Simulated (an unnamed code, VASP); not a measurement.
# One calculation of Hf2N, two programs

The input INCAR:

```
  ALGO = Normal
  EDIFF = 1E-6
  ENCUT = 520
  GGA = PS
  ISIF = 2
  ISMEAR = 0
  LASPH = T
  LCHARG = F
  LREAL = F
  LWAVE = F
  NBANDS = 34
  NELM = 80
  PREC = Accurate
  SIGMA = 0.15
```

KPOINTS

```
k-points
0
Gamma
  8 8 14
```

POSCAR

```
Hf2N
1.0
    5.3652393017      0.0000000000      0.0000000000
    0.0000000000      5.3652393017      0.0000000000
    0.0000000000      0.0000000000      3.0179471072
Hf N
4 2
Direct
    0.2954631013      0.2954631013      0.0000000000
    0.7045368987      0.7045368987      0.0000000000
    0.7954631013      0.2045368987      0.5000000000
    0.2045368987      0.7954631013      0.5000000000
    0.0000000000      0.0000000000      0.0000000000
    0.5000000000      0.5000000000      0.5000000000
```

Input for the unnamed code:

```yaml
crystal:
  lattice:
    - [5.3652393017, 0.0, 0.0]
    - [0.0, 5.3652393017, 0.0]
    - [0.0, 0.0, 3.0179471072]
  atoms:
    - { symbol: Hf, position: [0.2954631013, 0.2954631013, 0.0] }
    - { symbol: Hf, position: [0.7045368987, 0.7045368987, 0.0] }
    - { symbol: Hf, position: [0.7954631013, 0.2045368987, 0.5] }
    - { symbol: Hf, position: [0.2045368987, 0.7954631013, 0.5] }
    - { symbol: "N", position: [0.0, 0.0, 0.0] }
    - { symbol: "N", position: [0.5, 0.5, 0.5] }
basis:
  ecutwfc: 520.0
kpoints:
  mp_grid: { grid: [8, 8, 14] }
hamiltonian:
  xc: pbesol
  pseudopotentials: { kind: paw, paw: { folder: soft_1 } }
scf:
  occupations: { method: gaussian, width: 0.15 }
output:
  forces: true
  stress: true
  eigenvalues: true
```

Alike in both runs: task single point; functional PBEsol; k mesh 8 × 8 × 14; occupations gaussian, width 0.15 eV; no spin polarisation.

|  | VASP | unnamed code |
| --- | --- | --- |
| version | VASP 6.6.1 | unnamed code |
| potentials or method | VASP PAW PBE potentials, release 64 (Hf_pv, N) | scalar-relativistic, plane waves, PAW |
| plane-wave cutoff (eV) | 520 | 520 |
| valence electrons in the cell | 50 | 114 |

|  | VASP | unnamed code | unnamed code less VASP |
| --- | --- | --- | --- |
| gap on the k mesh at the Fermi level (eV) | none | none | - |
| pressure (GPa) | 9.7 | 10.7 | +0.95 |
| traceless stress, the component that is largest in VASP (GPa) | 18.80 | 18.92 | +0.119 |
| rms of the force components (eV/Å) | 0.042 | 0.045 | +0.0032 |

VASP's potentials were made for PBE, not for PBEsol, and the unnamed code warns of the same on its side. Atom by atom the forces differ by 0.003 eV/Å (rms over components). A gap of «none» marks a metal or a gap that the smearing closes. The functional is the same, so the differences come from potentials, cutoffs and numerics. VASP's potentials hold 50 valence electrons a cell and the unnamed code's 114, so a difference there can come from the potentials and not from the codes.

Spin-orbit coupling is off throughout.

Time and hardware:

|  | unnamed code | VASP |
| --- | --- | --- |
| wall time | 14 s | not given |
| run on | 4 threads | 1 core |
| processor | Arm Neoverse V2 | Intel Xeon 6975P-C (Granite Rapids) |
| launch command | `dft run input.yaml --threads 4 --pin off --max-ram 8192MiB --backend cpu --events-out ev --progress --plain --runs-dir out` | `mpirun -np 1 vasp_std > vasp.out` |

Each run was timed once on a host shared with other jobs, which can slow it. A run may also have computed things that aren't shown. The unnamed code was a development build. These times show the scale of the cost.
